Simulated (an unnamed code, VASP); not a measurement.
# Ga in VASP and in the unnamed code

INCAR

```
SYSTEM = Ga
PREC = Accurate ; ENCUT = 600
EDIFF = 1E-6 ; ISMEAR = 0
SIGMA = 0.1 ; LREAL = .False.
LASPH = .True. ; NELM = 100
ALGO = Fast ; ISIF = 3
LWAVE = .False. ; LCHARG = .False.
GGA = PE ; IBRION = 2
NSW = 100 ; EDIFFG = -0.01
```

Contents of KPOINTS:

```
Automatic mesh
0
Gamma
  16 12 10
  0 0 0
```

File POSCAR:

```
Ga
1.0
    2.7784220849      0.0000000000      0.0000000000
    0.0000000000      3.2816087900      0.0000000000
   -1.3434310986      0.0000000000      3.9902731763
Ga
2
Direct
    0.8654037300      0.2500000000      0.2298331700
    0.1345962700      0.7500000000      0.7701668300
```

Input for the unnamed code:

```yaml
crystal:
  lattice:
    - [2.7784220849, 0.0, 0.0]
    - [0.0, 3.28160879, 0.0]
    - [-1.3434310986, 0.0, 3.9902731763]
  atoms:
    - { symbol: Ga, position: [0.86540373, 0.25, 0.22983317] }
    - { symbol: Ga, position: [0.13459627, 0.75, 0.77016683] }
basis:
  ecutwfc: 420
kpoints:
  mp_grid: { grid: [16, 12, 10] }
hamiltonian:
  xc: pbe
scf:
  occupations: { method: gaussian, width: 0.1 }
output:
  forces: true
  stress: true
  eigenvalues: true
relax:
  adjacent_minimum: "off"
  f_tol: 0.01
  max_steps: 80
  cell: { stress_tol: 0.05 }
```

Alike in both runs: task relaxation of cell and atoms; functional PBE; k mesh 16 × 12 × 10; occupations gaussian, width 0.1 eV; no spin polarisation.

```csv
,VASP,unnamed code
version,VASP 6.6.1,unnamed code
potentials or method,"VASP PAW PBE potentials, release 64 (Ga_d)","scalar-relativistic, plane waves, PAW"
plane-wave cutoff (eV),600,420
valence electrons in the cell,26,26
```

```csv
,VASP,unnamed code,unnamed code less VASP
"gap on the k mesh at the Fermi level, each at its own relaxed structure (eV)",none,none,-
relaxed volume (Å³/atom),19.21,19.16,-0.048
relaxed length of the cell vector where the two differ most in proportion (Å),3.362,3.395,+0.0336
```

A gap of «none» marks a metal or a gap that the smearing closes.
